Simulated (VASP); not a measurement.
# CO2 (Pa-3) in VASP: notebook

CO2 is run at these levels: PBEsol; tasks: single point, relaxation of cell and atoms.

Program: VASP 6.6.1. These are calculated values, not measurements. Logs are shortened: lines on timing, memory, paths and dates and some standing lists are left out, and cuts for length are marked.

**1. The cell of the first run**

It takes space group Pa-3 (No. 205, cubic). Conventional cell: a = 5.237 Å, b = 5.237 Å, c = 5.237 Å, α = 90.00°, β = 90.00°, γ = 90.00°. Within 1.6 Å of C (site symmetry -3) lie 2 O at 1.16 Å. Within 1.6 Å of O (site symmetry 3) lie 1 C at 1.16 Å.

**2. Single point, PBEsol**

INCAR reads:

```
PREC = Accurate
ENCUT = 520
EDIFF = 1E-6
ISMEAR = 0
SIGMA = 0.01
LREAL = False
LASPH = True
NELM = 100
ALGO = Normal
ISIF = 2
LWAVE = False
LCHARG = False
GGA = PS
NBANDS = 44
```

KPOINTS reads:

```
regular mesh
0
Gamma
  6 6 6
```

POSCAR reads:

```
CO2
1.0
    5.2366805138      0.0000000000      0.0000000000
    0.0000000000      5.2366805138      0.0000000000
    0.0000000000      0.0000000000      5.2366805138
C O
4 8
Direct
    0.0000000000      0.0000000000      0.0000000000
    0.5000000000      0.0000000000      0.5000000000
    0.5000000000      0.5000000000      0.0000000000
    0.0000000000      0.5000000000      0.5000000000
    0.1283949352      0.1283949352      0.1283949352
    0.3716050648      0.8716050648      0.6283949352
    0.6283949352      0.3716050648      0.8716050648
    0.8716050648      0.6283949352      0.3716050648
    0.8716050648      0.8716050648      0.8716050648
    0.6283949352      0.1283949352      0.3716050648
    0.3716050648      0.6283949352      0.1283949352
    0.1283949352      0.3716050648      0.6283949352
```

Potentials or basis: VASP PAW PBE potentials, release 64 (C, O).

On the command line:

```console
$ cat potpaw_PBE.64/C/POTCAR potpaw_PBE.64/O/POTCAR > POTCAR
$ mpirun -np 1 vasp_std > vasp.out
```

OUTCAR:

```text
PREC = Accurate
   ENCUT = 520
   EDIFF = 1E-6
   ISMEAR = 0
   LREAL = False
   LASPH = True
   NELM = 100
   ISIF = 2
   GGA = PS

 ion  position               nearest neighbor table
   1  0.000  0.000  0.000-   5 1.16   9 1.16
   2  0.500  0.000  0.500-   6 1.16  10 1.16
   3  0.500  0.500  0.000-   7 1.16  11 1.16
   4  0.000  0.500  0.500-   8 1.16  12 1.16
   5  0.128  0.128  0.128-   1 1.16
   6  0.372  0.872  0.628-   2 1.16
   7  0.628  0.372  0.872-   3 1.16
   8  0.872  0.628  0.372-   4 1.16
   9  0.872  0.872  0.872-   1 1.16
  10  0.628  0.128  0.372-   2 1.16
  11  0.372  0.628  0.128-   3 1.16
  12  0.128  0.372  0.628-   4 1.16

  LATTYP: Found a simple cubic cell.
 ALAT       =     5.2366805138

  Lattice vectors:

 A1 = (   5.2366805138,   0.0000000000,   0.0000000000)
 A2 = (   0.0000000000,   5.2366805138,   0.0000000000)
 A3 = (   0.0000000000,   0.0000000000,   5.2366805138)

Analysis of symmetry for initial positions (statically):
=====================================================================
 Subroutine PRICEL returns:
 Original cell was already a primitive cell.

 Routine SETGRP: Setting up the symmetry group for a
 simple cubic supercell.

 Subroutine GETGRP returns: Found 24 space group operations
 (whereof  6 operations were pure point group operations)
 out of a pool of 48 trial point group operations.

The static configuration has the point symmetry S_6 .
 The point group associated with its full space group is T_h .

Analysis of symmetry for dynamics (positions and initial velocities):
=====================================================================
 Subroutine PRICEL returns:
 Original cell was already a primitive cell.

 Routine SETGRP: Setting up the symmetry group for a
 simple cubic supercell.

 Subroutine GETGRP returns: Found 24 space group operations
 (whereof  6 operations were pure point group operations)
 out of a pool of 48 trial point group operations.

The dynamic configuration has the point symmetry S_6 .
 The point group associated with its full space group is T_h .

 Subroutine INISYM returns: Found 24 space group operations
 (whereof  6 operations are pure point group operations),
 and found     1 'primitive' translations

----------------------------------------------------------------------------------------

                                     Primitive cell

  volume of cell :     143.6046

  direct lattice vectors                    reciprocal lattice vectors
     5.236680514  0.000000000  0.000000000     0.190960666  0.000000000  0.000000000
     0.000000000  5.236680514  0.000000000     0.000000000  0.190960666  0.000000000
     0.000000000  0.000000000  5.236680514     0.000000000  0.000000000  0.190960666

  length of vectors
     5.236680514  5.236680514  5.236680514     0.190960666  0.190960666  0.190960666

  position of ions in fractional coordinates (direct lattice)
     0.000000000  0.000000000  0.000000000
     0.500000000  0.000000000  0.500000000
     0.500000000  0.500000000  0.000000000
     0.000000000  0.500000000  0.500000000
     0.128394935  0.128394935  0.128394935
     0.371605065  0.871605065  0.628394935
     0.628394935  0.371605065  0.871605065
     0.871605065  0.628394935  0.371605065
     0.871605065  0.871605065  0.871605065
     0.628394935  0.128394935  0.371605065
     0.371605065  0.628394935  0.128394935
     0.128394935  0.371605065  0.628394935

  ion indices of the primitive-cell ions
   primitive index   ion index
                 1           1
                 2           2
                 3           3
                 4           4
                 5           5
                 6           6
                 7           7
                 8           8
                 9           9
                10          10
                11          11
                12          12

----------------------------------------------------------------------------------------

 KPOINTS: regular mesh

Automatic generation of k-mesh.
 Grid dimensions read from file:
 generate k-points for:    6    6    6

 Generating k-lattice:

  Cartesian coordinates                     Fractional coordinates (reciprocal lattice)
     0.031826778  0.000000000  0.000000000     0.166666667  0.000000000  0.000000000
     0.000000000  0.031826778  0.000000000     0.000000000  0.166666667  0.000000000
     0.000000000  0.000000000  0.031826778     0.000000000  0.000000000  0.166666667

  Length of vectors
     0.031826778  0.031826778  0.031826778

  Shift w.r.t. Gamma in fractional coordinates (k-lattice)
     0.000000000  0.000000000  0.000000000

 Subroutine IBZKPT returns following result:
 ===========================================

 Found     24 irreducible k-points:

 Following reciprocal coordinates:
            Coordinates               Weight
  0.000000  0.000000  0.000000      1.000000
  0.166667  0.000000  0.000000      6.000000
  0.333333  0.000000  0.000000      6.000000
  0.500000  0.000000  0.000000      3.000000
  0.166667  0.166667  0.000000     12.000000
  0.333333  0.166667  0.000000     12.000000
[... 16 lines left out ...]
  0.500000  0.500000  0.333333      6.000000
  0.500000  0.500000  0.500000      1.000000
   k-points           NKPTS =     24   k-points in BZ     NKDIM =     24   number of bands    NBANDS=     44
   number of dos      NEDOS =    301   number of ions     NIONS =     12
   total plane-waves  NPLWV =  64000
   dimension x,y,z NGX =    40 NGY =   40 NGZ =   40
   dimension x,y,z NGXF=    80 NGYF=   80 NGZF=   80
   ions per type =               4   8
   NGX,Y,Z   is equivalent  to a cutoff of  12.70, 12.70, 12.70 a.u.
   NGXF,Y,Z  is equivalent  to a cutoff of  25.40, 25.40, 25.40 a.u.
 SYSTEM =  unknown system
   PREC   = accura    normal or accurate (medium, high low for compatibility)
   ISTART =      0    job   : 0-new  1-cont  2-samecut
   ICHARG =      2    charge: 1-file 2-atom 10-const
   ISPIN  =      1    spin polarized calculation?
   LNONCOLLINEAR =      F non collinear calculations
   LSORBIT =      F    spin-orbit coupling
   LASPH  =      T    aspherical Exc in radial PAW
   ENCUT  =  520.0 eV  38.22 Ry    6.18 a.u.   9.74  9.74  9.74*2*pi/ulx,y,z
   NELM   =    100;   NELMIN=  2; NELMDL= -5     # of ELM steps
   EDIFF  = 0.1E-05   stopping-criterion for ELM
   LREAL  =      F    real-space projection
   EDIFFG = 0.1E-04   stopping-criterion for IOM
   NSW    =      0    number of steps for IOM
   IBRION =     -1    ionic relax: 0-MD 1-quasi-New 2-CG
   NFREE  =      0    steps in history (QN), initial steepest desc. (CG)
   ISIF   =      2    stress and relaxation
   ISYM   =      2    0-nonsym 1-usesym 2-fastsym
   POTIM  = 0.5000    time-step for ionic-motion
   TEBEG  =    0.0;   TEEND  =   0.0 temperature during run
   PSTRESS=    0.0 pullay stress
   NELECT =      64.0000    total number of electrons
   NUPDOWN=      -1.0000    fix difference up-down
   EMIN   =  10.00;   EMAX   =-10.00  energy-range for DOS
   EFERMI =   0.00;   METHOD = LEGACY
   ISMEAR =     0;   SIGMA  =   0.01  broadening in eV -4-tet -1-fermi 0-gaus
   EFERMI_NEDOS =   21; number of points for ismear=-14 and -15
   IALGO  =     38    algorithm
   IMIX   =      4    mixing-type and parameters
     AMIX     =   0.40;   BMIX     =  1.00
     AMIX_MAG =   1.60;   BMIX_MAG =  1.00
  volume/ion in A,a.u.               =      11.97        80.76
  Fermi-wavevector in a.u.,A,eV,Ry     =   1.250486  2.363075 21.275629  1.563715
  Thomas-Fermi vector in A             =   2.384478
   LORBIT       =      0    0 simple, 1 ext, 2 COOP (PROOUT), +10 PAW based schemes
   GGA     = PS    functional components
   LHFCALC =     F    Hartree Fock is set to
   AEXX    =    0.0000 exact exchange contribution
   IVDW    =     0    specifies the selected vdW correction
   LEPSILON=     F    determine dielectric tensor
   LRPA    =     F    only Hartree local field effects (RPA)
 non-spin polarized calculation
 Gauss-broadening in eV      SIGMA  =   0.01
  energy-cutoff  :      520.00
  volume of cell :      143.60
 maximum number of plane-waves:      3912
   NGX = 19   NGY = 19   NGZ = 19

 number of electron      63.9999998 magnetization

 Free energy of the ion-electron system (eV)
  ---------------------------------------------------
  ext. energy  EPLUGINS =         0.00000000
  ---------------------------------------------------
  free energy    TOTEN  =       -94.97586847 eV

  energy without entropy =      -94.97586847  energy(sigma->0) =      -94.97586847

 E-fermi :  -2.2551     XC(G=0):  -9.0905

 val. band max:       -2.3129330398   @ k =   0.0000   0.0000   0.0000
 cond. band min:       4.6254873764   @ k =   0.0000   0.0000   0.0000
 fundamental gap:      6.9384204162
 Fermi energy:        -2.2551149049

 k-point     1 :       0.0000    0.0000    0.0000
  band No.  band energies     occupation
      1     -23.2415      2.00000
      2     -22.8005      2.00000
      3     -22.8005      2.00000
      4     -22.8005      2.00000
      5     -21.9549      2.00000
      6     -21.9549      2.00000
[... 36 lines left out ...]
     43       9.0440      0.00000
     44       9.0440      0.00000

 k-point     2 :       0.1667    0.0000    0.0000
  band No.  band energies     occupation
      1     -23.2155      2.00000
      2     -22.8350      2.00000
      3     -22.8003      2.00000
      4     -22.8002      2.00000
      5     -21.9517      2.00000
      6     -21.9504      2.00000
[... 1026 lines left out ...]
 k-point    24 :       0.5000    0.5000    0.5000
  band No.  band energies     occupation
      1     -22.9104      2.00000
      2     -22.9104      2.00000
      3     -22.9104      2.00000
      4     -22.9104      2.00000
      5     -21.9294      2.00000
      6     -21.9294      2.00000
[... 36 lines left out ...]
     43       7.7352      0.00000
     44       7.7352      0.00000

------------------------ aborting loop because EDIFF is reached ----------------------------------------

  FORCE on cell =-STRESS in cart. coord.  units (eV):
  Direction    XX          YY          ZZ          XY          YZ          ZX
  --------------------------------------------------------------------------------------
  -------------------------------------------------------------------------------------
  Total        4.9542081      4.9542081      4.9542081      0.0000000     -0.0000000     -0.0000000
  in kB       55.2734520     55.2734520     55.2734520      0.0000000     -0.0000000     -0.0000000
  external PRESSURE =      55.2734520 kB  Pullay stress =       0.0000000 kB

 VOLUME and BASIS-vectors are now :
 -----------------------------------------------------------------------------
  energy-cutoff  :      520.00
  volume of cell :      143.60
      direct lattice vectors                 reciprocal lattice vectors
     5.236680514  0.000000000  0.000000000     0.190960666  0.000000000  0.000000000
     0.000000000  5.236680514  0.000000000     0.000000000  0.190960666  0.000000000
     0.000000000  0.000000000  5.236680514     0.000000000  0.000000000  0.190960666

 POSITION                                       TOTAL-FORCE (eV/Angst)
 -----------------------------------------------------------------------------------
      0.00000      0.00000      0.00000         0.000000     -0.000000      0.000000
      2.61834      0.00000      2.61834         0.000000     -0.000000      0.000000
      2.61834      2.61834      0.00000         0.000000     -0.000000      0.000000
      0.00000      2.61834      2.61834         0.000000     -0.000000      0.000000
      0.67236      0.67236      0.67236         0.411989      0.411989      0.411989
      1.94598      4.56432      3.29070        -0.411989     -0.411989      0.411989
      3.29070      1.94598      4.56432         0.411989     -0.411989     -0.411989
      4.56432      3.29070      1.94598        -0.411989      0.411989     -0.411989
      4.56432      4.56432      4.56432        -0.411989     -0.411989     -0.411989
      3.29070      0.67236      1.94598         0.411989      0.411989     -0.411989
      1.94598      3.29070      0.67236        -0.411989      0.411989      0.411989
      0.67236      1.94598      3.29070         0.411989     -0.411989      0.411989
 -----------------------------------------------------------------------------------
    total drift:                                0.000000      0.000000      0.000000

  FREE ENERGIE OF THE ION-ELECTRON SYSTEM (eV)
  ---------------------------------------------------
  free  energy   TOTEN  =       -94.9758684718 eV

  energy  without entropy=      -94.9758684718  energy(sigma->0) =      -94.97586847
```

Wall time 49 s (1 thread of Intel Xeon 6975P-C (Granite Rapids), shared host); peak memory 0.28 GiB.

Results:

| Property | Result |
| --- | --- |
| Free energy | -94.9759 eV |
| Pressure | 5.5 GPa |
| Largest force | 0.714 eV/Å |
| Band gap on the k mesh | 6.94 eV |

Forces in eV/Å, atoms in the order of the input:
```
C    0.000  0.000  0.000
C    0.000  0.000  0.000
C    0.000  0.000  0.000
C    0.000  0.000  0.000
O    0.412  0.412  0.412
O   -0.412 -0.412  0.412
O    0.412 -0.412 -0.412
O   -0.412  0.412 -0.412
O   -0.412 -0.412 -0.412
O    0.412  0.412 -0.412
O   -0.412  0.412  0.412
O    0.412 -0.412  0.412
```

Caveat: the cell stands under pressure; this functional lacks dispersion, which holds the molecules together, so the pressure and a relaxed volume are unreliable; the PAW data sets were made with another functional, which shifts forces and pressure a little. A k mesh can miss the band edges.

**3. Single point, PBEsol**

INCAR reads:

```
ALGO = Normal
EDIFF = 1E-6
ENCUT = 520
GGA = PS
ISIF = 2
ISMEAR = 0
LASPH = T
LCHARG = F
LREAL = F
LWAVE = F
NBANDS = 44
NELM = 100
PREC = Accurate
SIGMA = 0.02
```

KPOINTS reads:

```
k-points
0
Gamma
  6 6 6
```

POSCAR is that of step 2.

Potentials or basis: VASP PAW PBE potentials, release 64 (C, O).

On the command line:

```console
$ cat potpaw_PBE.64/C/POTCAR potpaw_PBE.64/O/POTCAR > POTCAR
$ mpirun -np 1 vasp_std > vasp.out
```

Run time: 48 s. Hardware: 1 thread of Intel Xeon 6975P-C (Granite Rapids), shared host; peak memory 0.28 GiB.

It converged, with:

| Property | Result |
| --- | --- |
| Free energy | -94.9759 eV |
| Pressure | 5.5 GPa |
| Largest force | 0.714 eV/Å |
| Band gap on the k mesh | 6.94 eV |

Forces on the atoms (eV/Å):
```
C    0.000  0.000  0.000
C    0.000  0.000  0.000
C    0.000  0.000  0.000
C    0.000  0.000  0.000
O    0.412  0.412  0.412
O   -0.412 -0.412  0.412
O    0.412 -0.412 -0.412
O   -0.412  0.412 -0.412
O   -0.412 -0.412 -0.412
O    0.412  0.412 -0.412
O   -0.412  0.412  0.412
O    0.412 -0.412  0.412
```

Levels at points of the mesh, in eV from the valence-band top:
| k point | band 29 | band 30 | band 31 | band 32 | band 33 | band 34 | band 35 | band 36 |
| --- | --- | --- | --- | --- | --- | --- | --- | --- |
| (0.00, 0.00, 0.00) | -0.32 | -0.32 | 0.00 | 0.00 | 6.94 | 7.74 | 7.74 | 7.74 |
| (0.50, 0.00, 0.00) | -0.48 | -0.48 | -0.10 | -0.10 | 7.66 | 7.66 | 8.01 | 8.01 |
| (0.50, 0.50, 0.00) | -0.42 | -0.42 | -0.42 | -0.42 | 7.66 | 7.66 | 7.66 | 7.66 |
| (0.50, 0.50, 0.50) | -0.51 | -0.51 | -0.51 | -0.51 | 7.63 | 7.63 | 7.63 | 7.63 |

Caveat: the cell stands under pressure; this functional lacks dispersion, which holds the molecules together, so the pressure and a relaxed volume are unreliable; the PAW data sets were made with another functional, which shifts forces and pressure a little. A k mesh can miss the band edges.

[end of part 1 of 3]
